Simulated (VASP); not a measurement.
# Hf8HN8 (a cell with a defect) in VASP: single point with PBEsol

Aim: the single point of Hf8HN8 (a cell with a defect) with PBEsol.

All numbers are computed with VASP 6.6.1; they aren't measurements. Logs are shortened: lines on timing, memory, paths and dates and some standing lists are left out, and cuts for length are marked.

## Step 1: The cell of the first run

The cell holds a defect, 17 atoms: a = 6.432 Å, b = 6.432 Å, c = 6.432 Å, α = 60.00°, β = 60.00°, γ = 60.00°.

## Step 2: Single point, PBEsol

The input, INCAR:

```
PREC = Accurate
ENCUT = 520
EDIFF = 1E-6
ISMEAR = 1
SIGMA = 0.1
LREAL = False
LASPH = True
NELM = 120
ALGO = Normal
ISIF = 2
LWAVE = False
LCHARG = False
GGA = PS
NBANDS = 74
GGA_COMPAT = False
```

The input, KPOINTS:

```
Automatic mesh
0
Gamma
  4 4 4
```

The input, POSCAR:

```
Hf8HN8
1.0
    0.0000000000      4.5478633500      4.5478633500
    4.5478633500      0.0000000000      4.5478633500
    4.5478633500      4.5478633500      0.0000000000
Hf N H
8 8 1
Direct
    0.0022828900      0.0010524800     -0.0006202500
    0.0022810200      0.0010508700      0.4944243600
    0.0052995500      0.5017375200     -0.0049460100
    0.0022503900      0.5061073800      0.4943937500
    0.5029366200      0.0040691800     -0.0049333200
    0.5072819500      0.0010380600      0.4944119000
    0.5029130600      0.5017319900     -0.0049530000
    0.5029139000      0.5017319700      0.4974538100
    0.2517890100      0.2505879000      0.2508517100
    0.2517929300      0.2505907400      0.7439132300
    0.2761559200      0.7447658900      0.2381093300
    0.2517895900      0.7575228400      0.7439141200
    0.7459706200      0.2749594100      0.2381075600
    0.7587117900      0.2505934600      0.7439166200
    0.7459744600      0.7447626700      0.2381030500
    0.7459699400      0.7447563000      0.7683130900
   -0.1214871100     -0.1226813100      0.3706598800
```

Potentials or basis: VASP PAW PBE potentials, release 64 (Hf_pv, N, H).

Run with:

```bash
$ cat potpaw_PBE.64/Hf_pv/POTCAR potpaw_PBE.64/N/POTCAR potpaw_PBE.64/H/POTCAR > POTCAR
$ mpirun -np 1 vasp_std > vasp.out
```

OUTCAR:

```text
PREC = Accurate
   ENCUT = 520
   EDIFF = 1E-6
   ISMEAR = 1
   LREAL = False
   LASPH = True
   NELM = 120
   ISIF = 2
   GGA = PS

 ion  position               nearest neighbor table
   1  0.002  0.001  0.999-  17 1.95  12 2.27  14 2.27  10 2.27  15 2.33  11 2.33  13 2.33   4 3.18
                             6 3.18   2 3.18   3 3.22   7 3.22   5 3.22   5 3.22   7 3.22   3 3.22
   2  0.002  0.001  0.494-  17 1.95  12 2.27  14 2.27   9 2.27  11 2.33  16 2.33  13 2.33   4 3.18
                             6 3.18   1 3.18   3 3.22   8 3.22   5 3.22   5 3.22   8 3.22   3 3.22
   3  0.005  0.502  0.995-  16 2.21  15 2.21  13 2.21  12 2.28   9 2.28  10 2.28   7 3.20   8 3.20
                             5 3.20   1 3.22   2 3.22   4 3.22   4 3.22   2 3.22   1 3.22   5 3.23
   4  0.002  0.506  0.494-  17 1.95  14 2.27   9 2.27  10 2.27  11 2.33  15 2.33  16 2.33   6 3.18
                             2 3.18   1 3.18   8 3.22   7 3.22   3 3.22   3 3.22   7 3.22   8 3.22
   5  0.503  0.004  0.995-  16 2.21  15 2.21  11 2.21  10 2.28  14 2.28   9 2.28   8 3.20   7 3.20
                             3 3.20   2 3.22   1 3.22   6 3.22   6 3.22   1 3.22   2 3.22   3 3.23
   6  0.507  0.001  0.494-  17 1.95  12 2.27   9 2.27  10 2.27  15 2.33  16 2.33  13 2.33   4 3.18
                             2 3.18   1 3.18   8 3.22   7 3.22   5 3.22   5 3.22   7 3.22   8 3.22
   7  0.503  0.502  0.995-  16 2.21  11 2.21  13 2.21  12 2.28   9 2.28  14 2.28   8 3.20   3 3.20
                             5 3.20   6 3.22   1 3.22   4 3.22   4 3.22   1 3.22   6 3.22   5 3.23
   8  0.503  0.502  0.497-  15 2.21  11 2.21  13 2.21  12 2.28  14 2.28  10 2.28   7 3.20   3 3.20
                             5 3.20   6 3.22   2 3.22   4 3.22   4 3.22   2 3.22   6 3.22   5 3.23
   9  0.252  0.251  0.251-   2 2.27   6 2.27   4 2.27   7 2.28   3 2.28   5 2.28
  10  0.252  0.251  0.744-   1 2.27   6 2.27   4 2.27   8 2.28   3 2.28   5 2.28
  11  0.276  0.745  0.238-   5 2.21   7 2.21   8 2.21   4 2.33   2 2.33   1 2.33
  12  0.252  0.758  0.744-   1 2.27   2 2.27   6 2.27   8 2.28   7 2.28   3 2.28
  13  0.746  0.275  0.238-   3 2.21   7 2.21   8 2.21   6 2.33   2 2.33   1 2.33
  14  0.759  0.251  0.744-   1 2.27   2 2.27   4 2.27   8 2.28   7 2.28   5 2.28
  15  0.746  0.745  0.238-   5 2.21   3 2.21   8 2.21   4 2.33   6 2.33   1 2.33
  16  0.746  0.745  0.768-   5 2.21   3 2.21   7 2.21   4 2.33   6 2.33   2 2.33
  17  0.879  0.877  0.371-   4 1.95   6 1.95   2 1.95   1 1.95

  LATTYP: Found a face centered cubic cell.
 ALAT       =     9.0957267000

  Lattice vectors:

 A1 = (   0.0000000000,   4.5478633500,   4.5478633500)
 A2 = (   4.5478633500,   0.0000000000,   4.5478633500)
 A3 = (   4.5478633500,   4.5478633500,   0.0000000000)

Analysis of symmetry for initial positions (statically):
=====================================================================
 Subroutine PRICEL returns:
 Original cell was already a primitive cell.

 Routine SETGRP: Setting up the symmetry group for a
 face centered cubic supercell.

 Subroutine GETGRP returns: Found  1 space group operations
 (whereof  1 operations were pure point group operations)
 out of a pool of 48 trial point group operations.

The static configuration has the point symmetry C_1 .

Analysis of symmetry for dynamics (positions and initial velocities):
=====================================================================
 Subroutine PRICEL returns:
 Original cell was already a primitive cell.

 Routine SETGRP: Setting up the symmetry group for a
 face centered cubic supercell.

 Subroutine GETGRP returns: Found  1 space group operations
 (whereof  1 operations were pure point group operations)
 out of a pool of 48 trial point group operations.

The dynamic configuration has the point symmetry C_1 .

 Subroutine INISYM returns: Found  1 space group operations
 (whereof  1 operations are pure point group operations),
 and found     1 'primitive' translations

----------------------------------------------------------------------------------------

                                     Primitive cell

  volume of cell :     188.1275

  direct lattice vectors                    reciprocal lattice vectors
     0.000000000  4.547863350  4.547863350    -0.109941738  0.109941738  0.109941738
     4.547863350  0.000000000  4.547863350     0.109941738 -0.109941738  0.109941738
     4.547863350  4.547863350  0.000000000     0.109941738  0.109941738 -0.109941738

  length of vectors
     6.431650029  6.431650029  6.431650029     0.190424676  0.190424676  0.190424676

  position of ions in fractional coordinates (direct lattice)
     0.002282890  0.001052480  0.999379750
     0.002281020  0.001050870  0.494424360
     0.005299550  0.501737520  0.995053990
     0.002250390  0.506107380  0.494393750
     0.502936620  0.004069180  0.995066680
     0.507281950  0.001038060  0.494411900
[... 9 lines left out ...]
     0.745969940  0.744756300  0.768313090
     0.878512890  0.877318690  0.370659880

  ion indices of the primitive-cell ions
   primitive index   ion index
                 1           1
                 2           2
                 3           3
                 4           4
                 5           5
                 6           6
[... 9 lines left out ...]
                16          16
                17          17

----------------------------------------------------------------------------------------

 KPOINTS: Automatic mesh

Automatic generation of k-mesh.
 Grid dimensions read from file:
 generate k-points for:    4    4    4

 Generating k-lattice:

  Cartesian coordinates                     Fractional coordinates (reciprocal lattice)
    -0.027485434  0.027485434  0.027485434     0.250000000  0.000000000  0.000000000
     0.027485434 -0.027485434  0.027485434     0.000000000  0.250000000  0.000000000
     0.027485434  0.027485434 -0.027485434     0.000000000  0.000000000  0.250000000

  Length of vectors
     0.047606169  0.047606169  0.047606169

  Shift w.r.t. Gamma in fractional coordinates (k-lattice)
     0.000000000  0.000000000  0.000000000

 Subroutine IBZKPT returns following result:
 ===========================================

 Found     36 irreducible k-points:

 Following reciprocal coordinates:
            Coordinates               Weight
  0.000000  0.000000  0.000000      1.000000
  0.250000  0.000000  0.000000      2.000000
  0.000000  0.250000  0.000000      2.000000
  0.000000  0.000000  0.250000      2.000000
  0.250000  0.250000  0.250000      2.000000
  0.500000  0.000000  0.000000      1.000000
[... 16 lines left out ...]
  0.250000  0.500000  0.500000      2.000000
  0.500000  0.000000  0.250000      2.000000
 [... further k-points ...]
   k-points           NKPTS =     36   k-points in BZ     NKDIM =     36   number of bands    NBANDS=     74
   number of dos      NEDOS =    301   number of ions     NIONS =     17
   total plane-waves  NPLWV = 110592
   dimension x,y,z NGX =    48 NGY =   48 NGZ =   48
   dimension x,y,z NGXF=    96 NGYF=   96 NGZF=   96
   ions per type =               8   8   1
   NGX,Y,Z   is equivalent  to a cutoff of  12.41, 12.41, 12.41 a.u.
   NGXF,Y,Z  is equivalent  to a cutoff of  24.81, 24.81, 24.81 a.u.
 SYSTEM =  unknown system
   PREC   = accura    normal or accurate (medium, high low for compatibility)
   ISTART =      0    job   : 0-new  1-cont  2-samecut
   ICHARG =      2    charge: 1-file 2-atom 10-const
   ISPIN  =      1    spin polarized calculation?
   LNONCOLLINEAR =      F non collinear calculations
   LSORBIT =      F    spin-orbit coupling
   LASPH  =      T    aspherical Exc in radial PAW
   ENCUT  =  520.0 eV  38.22 Ry    6.18 a.u.  11.96 11.96 11.96*2*pi/ulx,y,z
   NELM   =    120;   NELMIN=  2; NELMDL= -5     # of ELM steps
   EDIFF  = 0.1E-05   stopping-criterion for ELM
   LREAL  =      F    real-space projection
[... 7 lines left out ...]
   TEBEG  =    0.0;   TEEND  =   0.0 temperature during run
   PSTRESS=    0.0 pullay stress
   NELECT =     121.0000    total number of electrons
   NUPDOWN=      -1.0000    fix difference up-down
   EMIN   =  10.00;   EMAX   =-10.00  energy-range for DOS
   EFERMI =   0.00;   METHOD = LEGACY
   ISMEAR =     1;   SIGMA  =   0.10  broadening in eV -4-tet -1-fermi 0-gaus
   EFERMI_NEDOS =   21; number of points for ismear=-14 and -15
   IALGO  =     38    algorithm
   IMIX   =      4    mixing-type and parameters
     AMIX     =   0.40;   BMIX     =  1.00
     AMIX_MAG =   1.60;   BMIX_MAG =  1.00
  volume/ion in A,a.u.               =      11.07        74.68
  Fermi-wavevector in a.u.,A,eV,Ry     =   1.413142  2.670452 27.170440  1.996971
  Thomas-Fermi vector in A             =   2.534818
   LORBIT       =      0    0 simple, 1 ext, 2 COOP (PROOUT), +10 PAW based schemes
   GGA     = PS    functional components
   LHFCALC =     F    Hartree Fock is set to
   AEXX    =    0.0000 exact exchange contribution
   IVDW    =     0    specifies the selected vdW correction
   LEPSILON=     F    determine dielectric tensor
   LRPA    =     F    only Hartree local field effects (RPA)
 non-spin polarized calculation
 Methfessel and Paxton  Order N= 1 SIGMA  =   0.10
  energy-cutoff  :      520.00
  volume of cell :      188.13
 maximum number of plane-waves:      5104
   NGX = 23   NGY = 23   NGZ = 23

 number of electron     121.0000000 magnetization

 Free energy of the ion-electron system (eV)
  ---------------------------------------------------
  ext. energy  EPLUGINS =         0.00000000
  ---------------------------------------------------
  free energy    TOTEN  =      -185.50800406 eV

  energy without entropy =     -185.49562546  energy(sigma->0) =     -185.50387786

 E-fermi :   8.0990     XC(G=0): -12.8431

 val. band max:        8.0595610931   @ k =   0.2500   0.2500   0.5000
 cond. band min:       8.1054734824   @ k =   0.2500   0.0000   0.5000
 fundamental gap:      0.0459123894
 Fermi energy:         8.0989833169

 k-point     1 :       0.0000    0.0000    0.0000
  band No.  band energies     occupation
      1     -24.0365      2.00000
      2     -23.9670      2.00000
      3     -23.9670      2.00000
      4     -23.9670      2.00000
      5     -23.8471      2.00000
      6     -23.8122      2.00000
[... 64 lines left out ...]
     71      11.5726      0.00000
     72      11.5848      0.00000
[... 1723 lines left out ...]
     71      11.0907      0.00000
     72      11.2477      0.00000

 [... further k-points ...]

 [bands above 72 left out]

------------------------ aborting loop because EDIFF is reached ----------------------------------------

  FORCE on cell =-STRESS in cart. coord.  units (eV):
  Direction    XX          YY          ZZ          XY          YZ          ZX
  --------------------------------------------------------------------------------------
  -------------------------------------------------------------------------------------
  Total       -6.9914463     -6.9914440     -6.9920423      0.0030637      0.0011609     -0.0013446
  in kB      -59.5422708    -59.5422507    -59.5473466      0.0260922      0.0098869     -0.0114516
  external PRESSURE =     -59.5439560 kB  Pullay stress =       0.0000000 kB

 VOLUME and BASIS-vectors are now :
 -----------------------------------------------------------------------------
  energy-cutoff  :      520.00
  volume of cell :      188.13
      direct lattice vectors                 reciprocal lattice vectors
     0.000000000  4.547863350  4.547863350    -0.109941738  0.109941738  0.109941738
     4.547863350  0.000000000  4.547863350     0.109941738 -0.109941738  0.109941738
     4.547863350  4.547863350  0.000000000     0.109941738  0.109941738 -0.109941738

 POSITION                                       TOTAL-FORCE (eV/Angst)
 -----------------------------------------------------------------------------------
      4.54983      4.55542      0.01517        -0.013758     -0.014324      0.014504
      2.25335      2.25895      0.01515         0.014464      0.013945      0.014513
      6.80720      4.54947      2.30594         0.062341     -0.062463     -0.062745
      4.55014      2.25867      2.31194        -0.014787      0.014784     -0.014887
      4.54393      6.81271      2.30579        -0.062125      0.062252     -0.062211
      2.25324      4.55557      2.31177         0.014787     -0.014778     -0.014298
[... 9 lines left out ...]
      6.88123      6.88675      6.77962        -0.011763     -0.011993      0.011950
      5.67564      5.68107      7.98528         0.000072     -0.000130      0.000290
 -----------------------------------------------------------------------------------
    total drift:                               -0.000113     -0.000172     -0.000231

  FREE ENERGIE OF THE ION-ELECTRON SYSTEM (eV)
  ---------------------------------------------------
  free  energy   TOTEN  =      -185.5080040611 eV

  energy  without entropy=     -185.4956254615  energy(sigma->0) =     -185.50387786
```

It took 16 min on 1 thread of Intel Xeon 8259CL, shared host; peak memory 0.55 GiB.

Results:

```
Free energy            : -185.5080 eV
Pressure               : -6.0 GPa
Largest force          : 0.109 eV/Å
Band gap on the k mesh : zero (an odd number of electrons rules out a gap without spin polarisation)
```

Forces in eV/Å, atoms in the order of the input:
```
Hf  -0.014 -0.014  0.015
Hf   0.014  0.014  0.015
Hf   0.062 -0.062 -0.063
Hf  -0.015  0.015 -0.015
Hf  -0.062  0.062 -0.062
Hf   0.015 -0.015 -0.014
Hf   0.063  0.063  0.063
Hf  -0.063 -0.063  0.063
N   -0.027 -0.027  0.027
N    0.027  0.027  0.027
N    0.011 -0.011 -0.011
N   -0.027  0.028 -0.028
N   -0.012  0.012 -0.012
N    0.027 -0.027 -0.028
N    0.012  0.012  0.012
N   -0.012 -0.012  0.012
H    0.000  0.000  0.000
```

Caveat: the PAW data sets were made with another functional, which shifts forces and pressure a little; spin-orbit coupling is left out, which moves the levels of the heavy elements; an odd number of electrons without spin polarisation forces a metal; a magnetic or distorted state may lie lower.

The gap in the log of VASP goes by the Fermi energy; the results here count the filled bands.